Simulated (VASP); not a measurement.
# Pd in VASP: a series of runs

Runs on Pd. Level: LDA. Tasks: single point.

All numbers are computed with VASP 6.6.1; they aren't measurements. Logs are shortened: lines on timing, memory, paths and dates and some standing lists are left out, and cuts for length are marked.

### 1 The cell of the first run

The cell holds a slab with vacuum, 12 atoms: a = 5.501 Å, b = 5.501 Å, c = 16.492 Å, α = 90.00°, β = 90.00°, γ = 60.00°.

### 2 Single point, LDA

The input, INCAR:

```
ALGO = Normal
EDIFF = 1E-6
ENCUT = 520
GGA = CA
ISIF = 2
ISMEAR = -1
LASPH = True
LCHARG = False
LREAL = False
LWAVE = False
NBANDS = 72
NELM = 60
PREC = Accurate
SIGMA = 0.1
```

The input, KPOINTS:

```
k-points
0
Gamma
  3 3 1
```

The input, POSCAR:

```
Pd
1.0
    5.5012910000      0.0000000000      0.0000000000
    2.7506450000      4.7642580000      0.0000000000
    0.0000000000      0.0000000000     16.4917850000
Pd
12
Direct
    0.1666670592      0.1666576411      0.0606362501
    0.6666769660      0.1666576411      0.0606362501
    0.1666555179      0.6666725438      0.0606362501
    0.6666654247      0.6666725438      0.0606362501
   -0.1747975090      0.4009648512      0.1871719768
    0.3532472421      0.3513663618      0.1940056822
   -0.1776766222      0.8661789517      0.1920956403
    0.3259411849      0.8897922824      0.1892942456
    0.0471477492      0.1113289834      0.3193953838
    0.5443312287      0.0938236342      0.3394720462
    0.0194240529      0.6258687082      0.3306555355
    0.5238374757      0.5814336671      0.3149446831
```

Potentials or basis: VASP PAW LDA potentials, release 64 (Pd).

The run is started by

```sh
cat potpaw_LDA.64/Pd/POTCAR > POTCAR
mpirun -np 1 vasp_std > vasp.out
```

OUTCAR:

```text
EDIFF = 1E-6
   ENCUT = 520
   GGA = CA
   ISIF = 2
   ISMEAR = -1
   LASPH = True
   LREAL = False
   NELM = 60
   PREC = Accurate

 ion  position               nearest neighbor table
   1  0.167  0.167  0.061-   8 2.50   5 2.67   2 2.75   3 2.75   4 2.75   4 2.75   3 2.75   2 2.75
                             6 2.82
   2  0.667  0.167  0.061-   7 2.60   6 2.66   3 2.75   1 2.75   4 2.75   4 2.75   1 2.75   3 2.75
                             5 2.81
   3  0.167  0.667  0.061-   6 2.67   7 2.72   2 2.75   4 2.75   1 2.75   1 2.75   4 2.75   2 2.75
                             8 2.80
   4  0.667  0.667  0.061-   5 2.44   8 2.69   3 2.75   2 2.75   1 2.75   1 2.75   2 2.75   3 2.75
                             7 2.75
   5  0.825  0.401  0.187-   4 2.44   7 2.55  12 2.56   9 2.62   1 2.67   8 2.72   6 2.75   6 2.78
                             8 2.78   2 2.81   7 2.95  11 3.10
   6  0.353  0.351  0.194-   8 2.62   7 2.63   2 2.66   3 2.67  10 2.72   5 2.75  12 2.77   5 2.78
                            11 2.82   1 2.82   7 2.88   8 2.89   9 3.33
   7  0.822  0.866  0.192-   5 2.55  11 2.59   2 2.60   6 2.63   8 2.67   3 2.72   4 2.75  10 2.81
                             8 2.84   6 2.88   5 2.95   9 3.07  12 3.44
   8  0.326  0.890  0.189-   1 2.50  12 2.55   9 2.56   6 2.62   7 2.67   4 2.69   5 2.72   5 2.78
                             3 2.80   7 2.84   6 2.89  10 3.19
   9  0.047  0.111  0.319-   8 2.56   5 2.62  10 2.71  12 2.75  11 2.76  11 2.76  12 2.78  10 2.83
                             7 3.07   6 3.33
  10  0.544  0.094  0.339-  11 2.60  12 2.66   9 2.71   6 2.72   7 2.81   9 2.83  12 2.91  11 2.91
                             8 3.19
  11  0.019  0.626  0.331-   7 2.59  10 2.60  12 2.67   9 2.76   9 2.76   6 2.82  12 2.87  10 2.91
                             5 3.10
  12  0.524  0.581  0.315-   8 2.55   5 2.56  10 2.66  11 2.67   9 2.75   6 2.77   9 2.78  11 2.87
                            10 2.91   7 3.44

  LATTYP: Found a hexagonal cell.
 ALAT       =     5.5012909582
 C/A-ratio  =     2.9978027204

  Lattice vectors:

 A1 = (  -2.7506450000,  -4.7642580000,   0.0000000000)
 A2 = (   5.5012910000,   0.0000000000,   0.0000000000)
 A3 = (   0.0000000000,   0.0000000000,  16.4917850000)

Analysis of symmetry for initial positions (statically):
=====================================================================
 Subroutine PRICEL returns:
 Original cell was already a primitive cell.

 Routine SETGRP: Setting up the symmetry group for a
 hexagonal supercell.

 Subroutine GETGRP returns: Found  1 space group operations
 (whereof  1 operations were pure point group operations)
[... 129 lines left out ...]
   EMIN   =  10.00;   EMAX   =-10.00  energy-range for DOS
   EFERMI =   0.00;   METHOD = LEGACY
   ISMEAR =    -1;   SIGMA  =   0.10  broadening in eV -4-tet -1-fermi 0-gaus
   EFERMI_NEDOS =   21; number of points for ismear=-14 and -15
   IALGO  =     38    algorithm
   IMIX   =      4    mixing-type and parameters
     AMIX     =   0.40;   BMIX     =  1.00
     AMIX_MAG =   1.60;   BMIX_MAG =  1.00
  volume/ion in A,a.u.               =      36.02       243.08
  Fermi-wavevector in a.u.,A,eV,Ry     =   1.067971  2.018172 15.518284  1.140562
  Thomas-Fermi vector in A             =   2.203604
   LORBIT       =      0    0 simple, 1 ext, 2 COOP (PROOUT), +10 PAW based schemes
   GGA     = CA    functional components
   LHFCALC =     F    Hartree Fock is set to
   AEXX    =    0.0000 exact exchange contribution
   IVDW    =     0    specifies the selected vdW correction
   LEPSILON=     F    determine dielectric tensor
   LRPA    =     F    only Hartree local field effects (RPA)
 non-spin polarized calculation
  energy-cutoff  :      520.00
  volume of cell :      432.24
 maximum number of plane-waves:     11682
 NGX is ok and might be reduce to    42

 number of electron     119.9999982 magnetization

 Free energy of the ion-electron system (eV)
  ---------------------------------------------------
  ext. energy  EPLUGINS =         0.00000000
  ---------------------------------------------------
  free energy    TOTEN  =       -71.14626412 eV

  energy without entropy =      -70.40999564  energy(sigma->0) =      -70.77812988

 E-fermi :   0.7070     XC(G=0):  -6.5646

 val. band max:        0.6977231457   @ k =  -0.3333   0.3333   0.0000
 cond. band min:       0.7321223867   @ k =   0.0000   0.0000   0.0000
 fundamental gap:      0.0343992410
 Fermi energy:         0.7070062152

 k-point     1 :       0.0000    0.0000    0.0000
  band No.  band energies     occupation
      1      -5.8934      2.00000
      2      -4.6687      2.00000
      3      -4.5111      2.00000
      4      -4.4816      2.00000
      5      -4.4500      2.00000
      6      -4.3983      2.00000
[... 364 lines left out ...]
     71       6.3119      0.00000
     72       6.3551      0.00000

------------------------ aborting loop because EDIFF is reached ----------------------------------------

  FORCE on cell =-STRESS in cart. coord.  units (eV):
  Direction    XX          YY          ZZ          XY          YZ          ZX
  --------------------------------------------------------------------------------------
  -------------------------------------------------------------------------------------
  Total      -14.3995436     -9.1520704      3.0152341     -1.3160148     -2.9998643     -0.8109930
  in kB      -53.3742463    -33.9236347     11.1764547     -4.8780225    -11.1194841     -3.0060772
  external PRESSURE =     -25.3738088 kB  Pullay stress =       0.0000000 kB

 VOLUME and BASIS-vectors are now :
 -----------------------------------------------------------------------------
  energy-cutoff  :      520.00
  volume of cell :      432.24
      direct lattice vectors                 reciprocal lattice vectors
     5.501291000  0.000000000  0.000000000     0.181775514 -0.104948118  0.000000000
     2.750645000  4.764258000  0.000000000     0.000000000  0.209896273  0.000000000
     0.000000000  0.000000000 16.491785000     0.000000000  0.000000000  0.060636250

 POSITION                                       TOTAL-FORCE (eV/Angst)
 -----------------------------------------------------------------------------------
      1.37530      0.79400      1.00000        -0.005563      0.400129     -0.575966
      4.12600      0.79400      1.00000         0.079076      0.119956     -0.205692
      2.75060      3.17620      1.00000        -0.001387      0.071836      0.157344
      5.50130      3.17620      1.00000        -0.147224      0.533955     -1.103470
      5.64259      1.91030      3.08680         0.060597     -1.694045      0.753025
      2.90980      1.67400      3.19950        -0.286349      1.057133      0.402790
      6.90639      4.12670      3.16800         1.237670      0.465553      0.465990
      4.24060      4.23920      3.12180        -0.531485     -0.661148      0.177693
      0.56560      0.53040      5.26740        -0.514238     -0.014265      0.334383
      3.25260      0.44700      5.59850        -0.326910      0.148934     -0.910784
      1.82840      2.98180      5.45310         0.032107     -0.858000     -0.367487
      4.48110      2.77010      5.19400         0.403705      0.429963      0.872176
 -----------------------------------------------------------------------------------
    total drift:                                0.000014     -0.000552     -0.001450

  FREE ENERGIE OF THE ION-ELECTRON SYSTEM (eV)
  ---------------------------------------------------
  free  energy   TOTEN  =       -71.1462641229 eV

  energy  without entropy=      -70.4099956370  energy(sigma->0) =      -70.77812988
```

It took 5.6 min on 1 thread of Intel Xeon Platinum 8488C (Sapphire Rapids), shared host; peak memory 0.42 GiB.

Results:

```yaml
Free_energy: -71.1463 eV
Largest_force: 1.855 eV/Å
Band_gap_on_the_k_mesh: zero (bands 60 and 61 overlap by 0.38 eV)
```

Forces in eV/Å, atoms in the order of the input:
```
Pd  -0.006  0.400 -0.576
Pd   0.079  0.120 -0.206
Pd  -0.001  0.072  0.157
Pd  -0.147  0.534 -1.103
Pd   0.061 -1.694  0.753
Pd  -0.286  1.057  0.403
Pd   1.238  0.466  0.466
Pd  -0.531 -0.661  0.178
Pd  -0.514 -0.014  0.334
Pd  -0.327  0.149 -0.911
Pd   0.032 -0.858 -0.367
Pd   0.404  0.430  0.872
```

Levels at points of the mesh, in eV from the Fermi level:
```tsv
k point	band 57	band 58	band 59	band 60	band 61	band 62	band 63	band 64	band 65	band 66
(0.00, 0.00, 0.00)	0.10	0.16	0.25	0.27	0.28	0.31	0.34	1.49	1.74	2.16
```

Caveat: the k points lie up to 0.44 Å⁻¹ apart; there is no dipole correction, which matters where the two faces differ.

### 3 Single point, LDA

The input, INCAR:

```
SYSTEM = Pd
PREC = Accurate ; ENCUT = 520
EDIFF = 1E-6 ; ISMEAR = -1
SIGMA = 0.1 ; LREAL = .False.
LASPH = .True. ; NELM = 80
ALGO = Normal ; ISIF = 2
LWAVE = .False. ; LCHARG = .False.
NBANDS = 72
```

The input, KPOINTS:

```
Automatic mesh
0
Gamma
  3 3 1
  0 0 0
```

The input, POSCAR:

```
Pd
1.0
    5.5012910000      0.0000000000      0.0000000000
    2.7506450000      4.7642580000      0.0000000000
    0.0000000000      0.0000000000     16.4917850000
Pd
12
Direct
    0.1666670592      0.1666576411      0.0606362501
    0.6666769660      0.1666576411      0.0606362501
    0.1666555179      0.6666725438      0.0606362501
    0.6666654247      0.6666725438      0.0606362501
   -0.1625878458      0.4162452999      0.2070970486
    0.3519643714      0.4060653306      0.1948182080
   -0.1373185036      0.9292108026      0.1954306341
    0.3453110816      0.8851535748      0.1990506182
    0.0207007578      0.0887861237      0.3336570298
    0.5331919564      0.0369207545      0.3292002655
    0.0007230133      0.5724920859      0.3214630800
    0.4813472945      0.5837425261      0.3282846581
```

Potentials or basis: VASP PAW LDA potentials, release 64 (Pd).

The run is started by

```sh
cat potpaw_LDA.64/Pd/POTCAR > POTCAR
mpirun -np 1 vasp_std > vasp.out
```

It took 5.7 min on 1 thread of Intel Xeon Platinum 8488C (Sapphire Rapids), shared host; peak memory 0.42 GiB.

It converged, with:

* Free energy: -70.9851 eV
* Largest force: 2.299 eV/Å
* Band gap on the k mesh: zero (bands 60 and 61 overlap by 0.38 eV)

Forces on the atoms (eV/Å):
```
Pd   0.014  0.202  0.636
Pd  -0.014  0.293 -0.121
Pd  -0.018  0.313 -0.116
Pd   0.080  0.064  0.567
Pd   0.044 -0.479 -2.248
Pd  -0.633 -1.060  0.070
Pd  -1.257 -0.856  0.196
Pd   0.970  1.017 -0.837
Pd  -0.697 -0.461  0.061
Pd   0.081  1.291 -0.295
Pd   1.204  0.337  1.314
Pd   0.225 -0.660  0.774
```

Levels at points of the mesh, in eV from the Fermi level:
```tsv
k point	band 58	band 59	band 60	band 61	band 62	band 63	band 64	band 65
(0.00, 0.00, 0.00)	0.13	0.21	0.24	0.35	0.37	0.39	1.48	1.98
```

Caveat: the k points lie up to 0.44 Å⁻¹ apart; there is no dipole correction, which matters where the two faces differ.

### 4 Single point, LDA

The input, INCAR:

```
SYSTEM = Pd
PREC = Accurate
ENCUT = 520
EDIFF = 1E-7
ISMEAR = -1
SIGMA = 0.1
LREAL = .False.
LASPH = .True.
NELM = 60
ALGO = Normal
ISIF = 2
LWAVE = .False.
LCHARG = .True.
GGA = CA
LELF = .True.
LVHAR = .True.
NBANDS = 72
```

KPOINTS is that of step 3.

The input, POSCAR:

```
Pd
1.0
    5.5012910000      0.0000000000      0.0000000000
    2.7506450000      4.7642580000      0.0000000000
    0.0000000000      0.0000000000     16.4917850000
Pd
12
Direct
    0.1666670592      0.1666576411      0.0606362501
    0.6666769660      0.1666576411      0.0606362501
    0.1666555179      0.6666725438      0.0606362501
    0.6666654247      0.6666725438      0.0606362501
   -0.1714260778      0.4023291770      0.1717279239
    0.2903644176      0.3769737071      0.1920228768
   -0.2515816637      0.9437146351      0.1931507111
    0.2902930960      0.8911775979      0.1978257660
    0.0808855391      0.1654612324      0.3243433018
    0.5512353896      0.0347168436      0.3693475267
    0.0275766625      0.7223370355      0.3275448958
    0.5872854456      0.5646209756      0.3179946864
```

Potentials or basis: VASP PAW LDA potentials, release 64 (Pd).

The run is started by

```sh
cat potpaw_LDA.64/Pd/POTCAR > POTCAR
mpirun -np 1 vasp_std > vasp.out
```

OUTCAR:

```text
SYSTEM = Pd
   PREC = Accurate
   ENCUT = 520
   EDIFF = 1E-7
   ISMEAR = -1
   LREAL = .False.
   LASPH = .True.
   NELM = 60
   ISIF = 2
   GGA = CA

 ion  position               nearest neighbor table
   1  0.167  0.167  0.061-   5 2.47   8 2.62   6 2.70   2 2.75   3 2.75   4 2.75   4 2.75   3 2.75
                             2 2.75
   2  0.667  0.167  0.061-   7 2.44   5 2.64   3 2.75   1 2.75   4 2.75   4 2.75   1 2.75   3 2.75
                             6 2.81
   3  0.167  0.667  0.061-   6 2.57   2 2.75   4 2.75   1 2.75   1 2.75   4 2.75   2 2.75   8 2.82
                             7 2.98   5 3.41
   4  0.667  0.667  0.061-   5 2.23   3 2.75   2 2.75   1 2.75   1 2.75   2 2.75   3 2.75   7 2.83
                             8 2.89
   5  0.829  0.402  0.172-   4 2.23   1 2.47   6 2.50   2 2.64  12 2.68   8 2.72   7 2.79   7 2.81
                             9 2.85   8 2.87   6 3.05   3 3.41
   6  0.290  0.377  0.192-   7 2.45   5 2.50   3 2.57   8 2.67   1 2.70   2 2.81  11 2.82   8 2.83
[... 212 lines left out ...]
      6      -4.3380      2.00000
[... 364 lines left out ...]
     71       6.0533      0.00000
     72       6.2794      0.00000

------------------------ aborting loop because EDIFF is reached ----------------------------------------

  FORCE on cell =-STRESS in cart. coord.  units (eV):
  Direction    XX          YY          ZZ          XY          YZ          ZX
  --------------------------------------------------------------------------------------
  -------------------------------------------------------------------------------------
  Total       -9.3773984     -4.6709688      6.8128137     -5.3369049     -4.0709523      0.8593180
  in kB      -34.7588495    -17.3137042     25.2528001    -19.7821045    -15.0896455      3.1852016
  external PRESSURE =      -8.9399179 kB  Pullay stress =       0.0000000 kB

 VOLUME and BASIS-vectors are now :
 -----------------------------------------------------------------------------
  energy-cutoff  :      520.00
  volume of cell :      432.24
      direct lattice vectors                 reciprocal lattice vectors
     5.501291000  0.000000000  0.000000000     0.181775514 -0.104948118  0.000000000
     2.750645000  4.764258000  0.000000000     0.000000000  0.209896273  0.000000000
     0.000000000  0.000000000 16.491785000     0.000000000  0.000000000  0.060636250

 POSITION                                       TOTAL-FORCE (eV/Angst)
 -----------------------------------------------------------------------------------
      1.37530      0.79400      1.00000         0.613952     -0.576043     -1.257738
      4.12600      0.79400      1.00000        -0.237110      0.310908     -1.302198
      2.75060      3.17620      1.00000         0.027562      0.458740      0.067434
      5.50130      3.17620      1.00000        -0.475171      2.444852     -3.129976
      5.66489      1.91680      2.83210        -1.228948     -1.400486      4.700586
      2.63430      1.79600      3.16680         0.665423      1.324776      1.371602
      6.71309      4.49610      3.18540         1.028688     -1.782680      1.560900
      4.04830      4.24580      3.26250        -0.386649     -1.055759     -0.508597
      0.90010      0.78830      5.34900        -0.445536      0.667880     -0.050326
      3.12800      0.16540      6.09120         0.292512      1.077766     -0.521630
      2.13860      3.44140      5.40180         0.825029     -1.555998     -0.747938
      4.78390      2.69000      5.24430        -0.679751      0.086045     -0.182120
 -----------------------------------------------------------------------------------
    total drift:                                0.000357     -0.000643     -0.001115

  FREE ENERGIE OF THE ION-ELECTRON SYSTEM (eV)
  ---------------------------------------------------
  free  energy   TOTEN  =       -68.6845638948 eV

  energy  without entropy=      -67.9433814910  energy(sigma->0) =      -68.31397269
```

stdout:

```text
POSCAR found type information on POSCAR Pd
 POSCAR found :  1 types and      12 ions
 scaLAPACK will be used
 LDA part: xc-table for (Slater(with rela. corr.)+CA(PZ))
 , standard interpolation
 POSCAR, INCAR and KPOINTS ok, starting setup
 FFT: planning ... GRIDC
 FFT: planning ... GRID_SOFT
 FFT: planning ... GRID
 WAVECAR not read
 entering main loop
```

It took 6.3 min on 1 thread of Intel Xeon Platinum 8488C (Sapphire Rapids), shared host; peak memory 0.42 GiB.

What came out:

```
Free energy            : -68.6846 eV
Largest force          : 5.056 eV/Å
Band gap on the k mesh : zero (bands 60 and 61 overlap by 0.24 eV)
```

Forces on the atoms (eV/Å):
```
Pd   0.614 -0.576 -1.258
Pd  -0.237  0.311 -1.302
Pd   0.028  0.459  0.067
Pd  -0.475  2.445 -3.130
Pd  -1.229 -1.400  4.701
Pd   0.665  1.325  1.372
Pd   1.029 -1.783  1.561
Pd  -0.387 -1.056 -0.509
Pd  -0.446  0.668 -0.050
Pd   0.293  1.078 -0.522
Pd   0.825 -1.556 -0.748
Pd  -0.680  0.086 -0.182
```

Caveat: the k points lie up to 0.44 Å⁻¹ apart; the atoms stand as in a frame of molecular dynamics; there is no dipole correction, which matters where the two faces differ.

### 5 The runs side by side

| cell | gap on the mesh (eV) | largest force (eV/Å) |
| --- | --- | --- |
| as given, atomic positions A | none | 1.85 |
| as given, atomic positions B | none | 2.30 |
| as given, atomic positions C | none | 5.06 |

Alike in all rows: task single point; level LDA; potentials or basis VASP PAW LDA potentials, release 64 (Pd); no spin polarisation; k mesh 3 × 3 × 1; cutoff (eV) 520; smearing fermi-dirac 0.1 eV.

Caveats: all runs use coarse meshes; there is no dipole correction, which matters where the two faces differ; the atoms stand as in a frame of molecular dynamics (at least some runs).

Total energies depend on the potentials used, so only differences within one code and one set of settings carry meaning.

The gap in the log of VASP goes by the Fermi energy; the results here count the filled bands.